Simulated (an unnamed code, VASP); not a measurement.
## Two plane-wave programs on LiCuCl3

```xyz
10
Lattice="6.7241 0.0000 0.0000 -3.3620 5.8232 0.0000 0.0000 0.0000 5.6482" Properties=species:S:1:pos:R:3 pbc="T T T"
Li    0.0000    3.8821    4.2362
Li    3.3620    1.9411    1.4121
Cu    0.0000    0.0000    0.0000
Cu    0.0000    0.0000    2.8241
Cl    3.3620    3.8821    4.2362
Cl    1.6810    0.9705    4.2362
Cl    5.0431    0.9705    4.2362
Cl    0.0000    1.9411    1.4121
Cl    1.6810    4.8527    1.4121
Cl   -1.6810    4.8527    1.4121
```

Alike in both runs: task relaxation of cell and atoms; functional PBE; k mesh 6 × 6 × 8; occupations gaussian, width 0.1 eV; collinear spin.

|  | VASP | unnamed code |
| --- | --- | --- |
| version | VASP 6.6.1 | unnamed code |
| potentials or method | VASP PAW PBE potentials, release 64 (Li_sv, Cu, Cl) | scalar-relativistic, plane waves, PAW |
| plane-wave cutoff (eV) | 600 | 420 |
| valence electrons in the cell | 70 | 86 |

|  | VASP | unnamed code | unnamed code less VASP |
| --- | --- | --- | --- |
| gap on the k mesh at the Fermi level, each at its own relaxed structure (eV) | none | none | - |
| net moment per atom (μB) | 0.00 | 0.19 | +0.188 |
| size of the moment on the site where the two differ most (μB) | 0.00 | 0.49 | +0.493 |
| relaxed volume (Å³/atom) | 21.97 | 22.42 | +0.457 |
| relaxed length of the cell vector where the two differ most in proportion (Å) | 5.841 | 5.898 | +0.0563 |

The net moments are unlike, so the other rows may belong to different states. Site moments also hang on the region over which each program counts them. A gap of «none» marks a metal or a gap that the smearing closes. VASP's potentials hold 70 valence electrons a cell and the unnamed code's 86, so a difference there can come from the potentials and not from the codes.

Noted on VASP's run: the cutoff is under 1.25 times that of the potentials, so the pressure is a little rough.

Time and hardware:

- unnamed code: 16 min of wall time on 1 thread of an Arm Neoverse N1, started by `dft run input.yaml --threads 1 --pin off --max-ram 2560MiB --backend cpu --events-out ev --progress --plain --runs-dir out`.

Each time is that of a single run on a host shared with other jobs, which can slow it. The unnamed code's time covers its whole relaxation, of 5 steps. The unnamed code was a development build.
